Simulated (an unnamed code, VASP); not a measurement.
## One calculation of Rb2Cd, two programs

Contents of INCAR:

```
SYSTEM = Rb2Cd
ALGO     = Fast           ! electronic algorithm
EDIFF    = 1E-7           ! SCF threshold, eV
EDIFFG   = -0.01          ! ionic threshold
ENCUT    = 600            ! plane-wave cutoff, eV
GGA      = PE             ! functional
IBRION   = 2              ! ionic algorithm
ISIF     = 3              ! what is computed and relaxed
ISMEAR   = 0              ! smearing method
LASPH    = .True.         ! aspherical terms in the spheres
LCHARG   = .False.        ! write CHGCAR
LREAL    = .False.        ! projectors in reciprocal space
LWAVE    = .False.        ! write WAVECAR
NELM     = 80             ! most SCF steps
NSW      = 100            ! ionic steps
PREC     = Accurate       ! precision mode
SIGMA    = 0.1            ! smearing width, eV
```

KPOINTS

```
k-points
0
Gamma
  6 6 6
  0 0 0
```

File POSCAR:

```
Rb2Cd
1.0
    0.0000000000      6.0498005792      6.0498005792
    6.0498005792      0.0000000000      6.0498005792
    6.0498005792      6.0498005792      0.0000000000
Rb Cd
4 2
Direct
    0.1250000000      0.1250000000      0.1250000000
    0.6250000000      0.1250000000      0.1250000000
    0.1250000000      0.1250000000      0.6250000000
    0.1250000000      0.6250000000      0.1250000000
    0.5000000000      0.5000000000      0.5000000000
    0.7500000000      0.7500000000      0.7500000000
```

Input for the unnamed code:

```yaml
crystal:
  lattice:
    - [0.0, 6.0498005792, 6.0498005792]
    - [6.0498005792, 0.0, 6.0498005792]
    - [6.0498005792, 6.0498005792, 0.0]
  atoms:
    - { symbol: Rb, position: [0.125, 0.125, 0.125] }
    - { symbol: Rb, position: [0.625, 0.125, 0.125] }
    - { symbol: Rb, position: [0.125, 0.125, 0.625] }
    - { symbol: Rb, position: [0.125, 0.625, 0.125] }
    - { symbol: Cd, position: [0.5, 0.5, 0.5] }
    - { symbol: Cd, position: [0.75, 0.75, 0.75] }
basis:
  ecutwfc: 420
kpoints:
  mp_grid: { grid: [6, 6, 6] }
hamiltonian:
  xc: pbe
scf:
  occupations: { method: gaussian, width: 0.1 }
output:
  forces: true
  stress: true
  eigenvalues: true
  write_density: true
  write_potential: true
  elf: true
  volumetric_format: npy
relax:
  adjacent_minimum: "off"
  f_tol: 0.01
  max_steps: 80
  cell: { stress_tol: 0.05 }
```

Alike in both runs: task relaxation of cell and atoms; functional PBE; k mesh 6 × 6 × 6; occupations gaussian, width 0.1 eV; no spin polarisation.

|  | VASP | unnamed code |
| --- | --- | --- |
| version | VASP 6.6.1 | unnamed code |
| potentials or method | VASP PAW PBE potentials, release 64 (Rb_sv, Cd) | scalar-relativistic, plane waves, PAW |
| plane-wave cutoff (eV) | 600 | 420 |
| valence electrons in the cell | 60 | 76 |

```csv
,VASP,unnamed code,unnamed code less VASP
"gap on the k mesh at the Fermi level, each at its own relaxed structure (eV)",none,none,-
relaxed volume (Å³/atom),73.81,73.81,0.000
relaxed length of the cell vector where the two differ most in proportion (Å),8.556,8.556,0.0000
```

A gap of «none» marks a metal or a gap that the smearing closes. VASP's potentials hold 60 valence electrons a cell and the unnamed code's 76, so a difference there can come from the potentials and not from the codes.

Noted on VASP's run: the relaxation stopped at its first step, so nothing moved.

Cost of the runs:

- unnamed code: 24 s of wall time on 1 thread of an Intel Xeon 6975P-C (Granite Rapids), started by `dft run input.yaml --threads 1 --pin off --max-ram 2560MiB --backend cpu --events-out ev --progress --plain --runs-dir out`.

Each time is that of a single run on a shared host, so it is rough. The unnamed code's time covers its whole relaxation, of 2 steps. The unnamed code was a development build.
